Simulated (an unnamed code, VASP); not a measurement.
P in VASP and in the unnamed code

INCAR

```
SYSTEM = P
ALGO = Normal
EDIFF = 1E-6
ENCUT = 500
GGA = PE
GGA_COMPAT = .False.
ISIF = 2
ISMEAR = 0
LASPH = .True.
LCHARG = .True.
LELF = .True.
LREAL = .False.
LVHAR = .True.
LWAVE = .False.
NBANDS = 14
NELM = 120
PREC = Accurate
SIGMA = 0.1
```

KPOINTS

```
k-points
0
Gamma
  18 18 10
  0 0 0
```

Contents of POSCAR:

```
P
1.0
    3.3745915476      0.0000000000      0.0000000000
   -1.6872957738      2.9224820076      0.0000000000
    0.0000000000      0.0000000000      4.9154836358
P
3
Direct
    0.0000000000      0.5000000000      0.6666666667
    0.5000000000      0.5000000000      0.3333333333
    0.5000000000      0.0000000000      0.0000000000
```

Input for the unnamed code:

```yaml
crystal:
  lattice:
    - [3.3745915476, 0.0, 0.0]
    - [-1.6872957738, 2.9224820076, 0.0]
    - [0.0, 0.0, 4.9154836358]
  atoms:
    - { symbol: P, position: [0.0, 0.5, 0.6666666667] }
    - { symbol: P, position: [0.5, 0.5, 0.3333333333] }
    - { symbol: P, position: [0.5, 0.0, 0.0] }
basis:
  ecutwfc: 420
kpoints:
  mp_grid: { grid: [18, 18, 10] }
  band_path:
    path:
      - [[0.0, 0.0, 0.0], [0.5, 0.0, 0.0], [0.33333333, 0.33333333, 0.0], [0.0, 0.0, 0.0], [0.0, 0.0, 0.5], [0.5, 0.0, 0.5], [0.33333333, 0.33333333, 0.5], [0.0, 0.0, 0.5]]
      - [[0.5, 0.0, 0.5], [0.5, 0.0, 0.0]]
      - [[0.33333333, 0.33333333, 0.5], [0.33333333, 0.33333333, 0.0]]
    npoints: 14
hamiltonian:
  xc: pbe
scf:
  occupations: { method: gaussian, width: 0.1 }
  n_extra_bands: 7
output:
  forces: true
  stress: true
  eigenvalues: true
  populations: true
  dos: { projected: true, de: 0.02, nscf_kmesh: { grid: [22, 22, 12] } }
  bader: true
  write_density: true
  write_potential: true
  elf: true
  volumetric_format: npy
```

Alike in both runs: task single point; functional PBE; k mesh 18 × 18 × 10; occupations gaussian, width 0.1 eV; no spin polarisation.

|  | VASP | unnamed code |
| --- | --- | --- |
| version | VASP 6.6.1 | unnamed code |
| potentials or method | VASP PAW PBE potentials, release 64 (P), cutoff 500 eV | scalar-relativistic, plane waves, PAW |
| valence electrons in the cell | 15 | 15 |

|  | VASP | unnamed code | unnamed code less VASP |
| --- | --- | --- | --- |
| gap on the k mesh at the Fermi level (eV) | none | none | - |
| pressure (GPa) | -0.2 | 0.0 | +0.22 |
| traceless stress, the component that is largest in VASP (GPa) | -0.06 | -0.01 | +0.053 |

A gap of «none» marks a metal or a gap that the smearing closes. With one functional, cell and mesh, what is left measures potentials, basis and numerics.

Cost of the runs:

- unnamed code: 63 s of wall time on 1 thread of an Arm Neoverse V1, started by `dft run input.yaml --threads 1 --pin off --max-ram 2560MiB --backend cpu --events-out ev --progress --plain --runs-dir out`.

Each run was timed once on a host shared with other jobs, which can slow it. A time includes anything else that the run computed. The unnamed code was a development build.
